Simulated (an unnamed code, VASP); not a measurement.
**Two plane-wave programs on BaAg2As2**

```
Ba Ag As
1.0
    -2.30125    2.30125    5.43360
     2.30125   -2.30125    5.43360
     2.30125    2.30125   -5.43360
Ba Ag As
1 2 2
Direct
  0.00000 0.00000 0.00000
  0.25000 0.75000 0.50000
  0.75000 0.25000 0.50000
  0.61580 0.61580 0.00000
  0.38420 0.38420 0.00000
```

Alike in both runs: task single point; functional PBE; k mesh 8 × 8 × 8; occupations fermi-dirac, width 0.05 eV; no spin polarisation.

|  | VASP | unnamed code |
| --- | --- | --- |
| version | VASP 6.6.1 | unnamed code |
| potentials or method | VASP PAW PBE potentials, release 64 (Ba_sv, Ag_sv_GW, As_d) | unnamed-code PAW |
| plane-wave cutoff (eV) | 630 | 420 |
| valence electrons in the cell | 78 | 78 |

The unnamed code gave:

| Property | Result |
| --- | --- |
| gap on the k mesh at the Fermi level (eV) | none |
| pressure (GPa) | 2.6 |
| traceless stress, the component that is largest in VASP (GPa) | 1.51 |
| rms of the force components (eV/Å) | 0.083 |

Problem. What did VASP give for the same quantities?

Solution. gap on the k mesh at the Fermi level (eV): none; pressure (GPa): 2.9; traceless stress, the component that is largest in VASP (GPa): 1.52; rms of the force components (eV/Å): 0.092.

Atom by atom the forces differ by 0.009 eV/Å (rms over components). A gap of «none» marks a metal or a gap that the smearing closes.

Spin-orbit coupling is off throughout.

Cost of the runs:

|  | VASP | unnamed code |
| --- | --- | --- |
| wall time | not given | 8.2 s |
| run on | 1 core | 2 threads |
| processor | Intel Xeon 6975P-C (Granite Rapids) | Arm Neoverse V2 |
| launch command | `mpirun -np 1 vasp_std > vasp.out` | `dft run input.yaml --threads 2 --pin off --max-ram 5120MiB --backend cpu --events-out ev --progress --plain --runs-dir out` |

Each run was timed once on a host shared with other jobs, which can slow it. A time includes anything else that the run computed. The unnamed code was a development build. These times show the scale of the cost.
